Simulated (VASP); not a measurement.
# LiRe3 (Fm-3m) in VASP: a series of runs, part 2 of 2

VASP 6.6.1. The steps go on from the part before.

**3. Relaxation of cell and atoms, PBE+D3(BJ)**

This run uses another cell than the first one, of 13.73 Å³/atom.

INCAR reads:

```
PREC     = Accurate       # precision mode
ENCUT    = 750            # plane-wave cutoff, eV
EDIFF    = 1E-7           # SCF threshold, eV
ISMEAR   = 0              # smearing method
SIGMA    = 0.1            # smearing width, eV
LREAL    = F              # projectors in reciprocal space
LASPH    = T              # aspherical terms in the spheres
NELM     = 120            # most SCF steps
ALGO     = Normal         # electronic algorithm
ISIF     = 3              # what is computed and relaxed
LWAVE    = F              # write WAVECAR
LCHARG   = F              # write CHGCAR
GGA      = PE             # functional
IVDW     = 12             # dispersion correction
IBRION   = 2              # ionic algorithm
NSW      = 80             # ionic steps
EDIFFG   = -0.01          # ionic threshold
GGA_COMPAT= F            
NELMIN   = 4
```

KPOINTS reads:

```
Automatic mesh
0
Gamma
  6 6 6
```

POSCAR reads:

```
LiRe3
1.0
    0.0000000000      3.0170826868      3.0170826868
    3.0170826868      0.0000000000      3.0170826868
    3.0170826868      3.0170826868      0.0000000000
Li Re
1 3
Direct
    0.0000000000      0.0000000000      0.0000000000
    0.5000000000      0.5000000000      0.5000000000
    0.2500000000      0.2500000000      0.2500000000
    0.7500000000      0.7500000000      0.7500000000
```

Potentials or basis: VASP PAW PBE potentials, release 64 (Li_sv, Re).

The run is started by

```console
$ cat potpaw_PBE.64/Li_sv/POTCAR potpaw_PBE.64/Re/POTCAR > POTCAR
$ mpirun -np 1 vasp_std > vasp.out
```

OUTCAR:

```text
PREC = Accurate
   ENCUT = 750
   EDIFF = 1E-7
   ISMEAR = 0
   LREAL = F
   LASPH = T
   NELM = 120
   ISIF = 3
   GGA = PE
   IVDW = 12
   IBRION = 2
   NSW = 80
   EDIFFG = -0.01
   NELMIN = 4
 IVDW          = 12

 ion  position               nearest neighbor table
   1  0.000  0.000  0.000-   4 2.61   4 2.61   4 2.61   3 2.61   4 2.61   3 2.61   3 2.61   3 2.61
                             2 3.02   2 3.02   2 3.02   2 3.02   2 3.02   2 3.02
   2  0.500  0.500  0.500-   3 2.61   3 2.61   3 2.61   3 2.61   4 2.61   4 2.61   4 2.61   4 2.61
                             1 3.02   1 3.02   1 3.02   1 3.02   1 3.02   1 3.02
   3  0.250  0.250  0.250-   1 2.61   1 2.61   1 2.61   1 2.61   2 2.61   2 2.61   2 2.61   2 2.61
                             4 3.02   4 3.02   4 3.02   4 3.02   4 3.02   4 3.02
   4  0.750  0.750  0.750-   2 2.61   2 2.61   2 2.61   1 2.61   2 2.61   1 2.61   1 2.61   1 2.61
                             3 3.02   3 3.02   3 3.02   3 3.02   3 3.02   3 3.02

  LATTYP: Found a face centered cubic cell.
 ALAT       =     6.0341653736

  Lattice vectors:

 A1 = (   0.0000000000,   3.0170826868,   3.0170826868)
 A2 = (   3.0170826868,   0.0000000000,   3.0170826868)
 A3 = (   3.0170826868,   3.0170826868,   0.0000000000)

Analysis of symmetry for initial positions (statically):
=====================================================================
 Subroutine PRICEL returns:
 Original cell was already a primitive cell.

 Routine SETGRP: Setting up the symmetry group for a
 face centered cubic supercell.

 Subroutine GETGRP returns: Found 48 space group operations
 (whereof 48 operations were pure point group operations)
 out of a pool of 48 trial point group operations.

The static configuration has the point symmetry O_h .

Analysis of symmetry for dynamics (positions and initial velocities):
=====================================================================
 Subroutine PRICEL returns:
 Original cell was already a primitive cell.

 Routine SETGRP: Setting up the symmetry group for a
 face centered cubic supercell.

 Subroutine GETGRP returns: Found 48 space group operations
[... 95 lines left out ...]
   LASPH  =      T    aspherical Exc in radial PAW
   ENCUT  =  750.0 eV  55.12 Ry    7.42 a.u.   9.53  9.53  9.53*2*pi/ulx,y,z
   NELM   =    120;   NELMIN=  4; NELMDL= -5     # of ELM steps
   EDIFF  = 0.1E-06   stopping-criterion for ELM
   LREAL  =      F    real-space projection
   EDIFFG = -.1E-01   stopping-criterion for IOM
   NSW    =     80    number of steps for IOM
   IBRION =      2    ionic relax: 0-MD 1-quasi-New 2-CG
   NFREE  =      1    steps in history (QN), initial steepest desc. (CG)
   ISIF   =      3    stress and relaxation
   ISYM   =      2    0-nonsym 1-usesym 2-fastsym
   POTIM  = 0.5000    time-step for ionic-motion
   TEBEG  =    0.0;   TEEND  =   0.0 temperature during run
   PSTRESS=    0.0 pullay stress
   NELECT =      24.0000    total number of electrons
   NUPDOWN=      -1.0000    fix difference up-down
   EMIN   =  10.00;   EMAX   =-10.00  energy-range for DOS
   EFERMI =   0.00;   METHOD = LEGACY
   ISMEAR =     0;   SIGMA  =   0.10  broadening in eV -4-tet -1-fermi 0-gaus
   EFERMI_NEDOS =   21; number of points for ismear=-14 and -15
   IALGO  =     38    algorithm
   IMIX   =      4    mixing-type and parameters
     AMIX     =   0.40;   BMIX     =  1.00
     AMIX_MAG =   1.60;   BMIX_MAG =  1.00
  volume/ion in A,a.u.               =      13.73        92.67
  Fermi-wavevector in a.u.,A,eV,Ry     =   1.242266  2.347543 20.996858  1.543226
  Thomas-Fermi vector in A             =   2.376628
   LORBIT       =      0    0 simple, 1 ext, 2 COOP (PROOUT), +10 PAW based schemes
   GGA     = PE    functional components
   LHFCALC =     F    Hartree Fock is set to
   AEXX    =    0.0000 exact exchange contribution
   IVDW    =    12    specifies the selected vdW correction
   LEPSILON=     F    determine dielectric tensor
   LRPA    =     F    only Hartree local field effects (RPA)
 conjugate gradient relaxation of ions
 non-spin polarized calculation
 Gauss-broadening in eV      SIGMA  =   0.10
  energy-cutoff  :      750.00
  volume of cell :       54.93
 maximum number of plane-waves:      2637
 NGX is ok and might be reduce to    40

--------------------------------------- Ionic step        1  -------------------------------------------

 number of electron      24.0000003 magnetization

 Free energy of the ion-electron system (eV)
  ---------------------------------------------------
  ext. energy  EPLUGINS =         0.00000000
  ---------------------------------------------------
  free energy    TOTEN  =       -38.38304880 eV

  energy without entropy =      -38.36741200  energy(sigma->0) =      -38.37523040

------------------------ aborting loop because EDIFF is reached ----------------------------------------

 Edisp (eV)   -2.22938

 E8    (eV) :    -1.0927
[... 75 lines left out ...]
--------------------------------------- Ionic step        3  -------------------------------------------

 number of electron      24.0000003 magnetization

 Free energy of the ion-electron system (eV)
  ---------------------------------------------------
  ext. energy  EPLUGINS =         0.00000000
  ---------------------------------------------------
  free energy    TOTEN  =       -38.37709536 eV

  energy without entropy =      -38.36156033  energy(sigma->0) =      -38.36932785

 E-fermi :   6.8254     XC(G=0): -12.8328

 val. band max:        6.7460264465   @ k =   0.3333   0.0000   0.0000
 cond. band min:       6.9123773030   @ k =  -0.1667   0.1667   0.0000
 fundamental gap:      0.1663508565
 Fermi energy:         6.8254173800

 k-point     1 :       0.0000    0.0000    0.0000
  band No.  band energies     occupation
      1     -37.7876      2.00000
      2      -2.0283      2.00000
      3       1.6442      2.00000
      4       1.6442      2.00000
      5       3.2205      2.00000
      6       3.2205      2.00000
[... 328 lines left out ...]
  FREE ENERGIE OF THE ION-ELECTRON SYSTEM (eV)
  ---------------------------------------------------
  free  energy   TOTEN  =       -40.6128000159 eV

  energy  without entropy=      -40.5972649833  energy(sigma->0) =      -40.60503250

 reached required accuracy - stopping structural energy minimisation
```

Wall time 2.5 min (1 thread of Intel Xeon 8481C, shared host); peak memory 0.26 GiB.

What came out:

* Free energy: -40.6128 eV
* Relaxed volume: 13.69 Å³/atom
* Relaxed cell: a = 4.263 Å, b = 4.263 Å, c = 4.263 Å, α = 60.00°, β = 60.00°, γ = 60.00°
* Space group after relaxing (to 0.1 Å): Fm-3m (No. 225)
* Energy gained by relaxing: 0.1 meV/atom
* Ionic steps: 3
* Pressure after relaxing: 0.0 GPa
* Band gap on the k mesh: zero (bands 12 and 13 overlap by 2.73 eV)
* Dispersion energy per atom: -0.559 eV

The path:
```csv
step,energy change (eV),largest force (eV/Å),pressure (GPa),volume (Å³)
1,0.0000,0.0000,-0.78,54.93
2,0.0020,0.0000,2.03,54.40
3,-0.0004,0.0000,0.01,54.78
```

Final structure:
```
Li Re
1.0
     0.00000    3.01432    3.01432
     3.01432    0.00000    3.01432
     3.01432    3.01432    0.00000
Li Re
1 3
Direct
  0.00000 0.00000 0.00000
  0.50000 0.50000 0.50000
  0.25000 0.25000 0.25000
  0.75000 0.75000 0.75000
```

Caveat: spin-orbit coupling is left out, which moves the levels of the heavy elements.

**4. Single point, PBE+D3(BJ)**

This run uses another cell than the first one, of 13.94 Å³/atom.

INCAR reads:

```
PREC = Accurate ; ENCUT = 750
EDIFF = 1E-6 ; ISMEAR = 0
SIGMA = 0.1 ; LREAL = F
LASPH = T ; NELM = 120
ALGO = Normal ; ISIF = 2
LWAVE = F ; LCHARG = F
GGA = PE ; IVDW = 12
NBANDS = 20 ; GGA_COMPAT = F
```

KPOINTS reads:

```
regular mesh
0
Gamma
  6 6 6
```

POSCAR reads:

```
LiRe3
1.0
    0.0000000000      3.0320932955      3.0320932955
    3.0320932955      0.0000000000      3.0320932955
    3.0320932955      3.0320932955      0.0000000000
Li Re
1 3
Direct
    0.0000000000      0.0000000000      0.0000000000
    0.5000000000      0.5000000000      0.5000000000
    0.2500000000      0.2500000000      0.2500000000
    0.7500000000      0.7500000000      0.7500000000
```

The run is started by

```console
$ cat potpaw_PBE.64/Li_sv/POTCAR potpaw_PBE.64/Re/POTCAR > POTCAR
$ mpirun -np 1 vasp_std > vasp.out
```

It took 27 s on 1 thread of Intel Xeon 8481C, shared host; peak memory 0.26 GiB.

It converged, with:

```
Free energy                : -40.5981 eV
Pressure                   : -4.9 GPa
Band gap on the k mesh     : zero (bands 12 and 13 overlap by 2.67 eV)
Dispersion energy per atom : -0.549 eV
```

Levels at points of the mesh, in eV from the Fermi level:
```csv
k point,band 8,band 9,band 10,band 11,band 12,band 13,band 14,band 15,band 16,band 17
"(0.00, 0.00, 0.00)",-2.71,-2.71,-2.71,1.97,1.97,1.97,2.08,2.08,2.99,2.99
"(0.50, 0.00, 0.00)",-3.55,-1.86,-1.86,-0.73,-0.73,-0.70,1.91,1.91,2.47,2.47
"(0.50, 0.50, 0.00)",-2.96,-1.22,-0.87,-0.87,0.85,0.85,1.29,1.55,2.85,2.91
```

Caveat: the cell stands under tension; spin-orbit coupling is left out, which moves the levels of the heavy elements.

**5. Overview**

```tsv
task	cell	gap on the mesh (eV)	pressure (GPa)
single point	a = 4.245 Å, angles 60.0°, 4 atoms	none	3.7
relaxation of cell and atoms	relaxed from a = 4.267 Å, angles 60.0°, 4 atoms	none	0.0
single point	a = 4.288 Å, angles 60.0°, 4 atoms	none	-4.9
```

Alike in all rows: level PBE+D3(BJ); potentials or basis VASP PAW PBE potentials, release 64 (Li_sv, Re); no spin polarisation; k mesh 6 × 6 × 6; cutoff (eV) 750; smearing gaussian 0.1 eV.

Caveats: spin-orbit coupling is left out, which moves the levels of the heavy elements; the cell stands under pressure (at least some runs); the cell stands under tension (at least some runs).

Total energies depend on the potentials used, so only differences within one code and one set of settings carry meaning.

The gap in the log of VASP goes by the Fermi energy; the results here count the filled bands.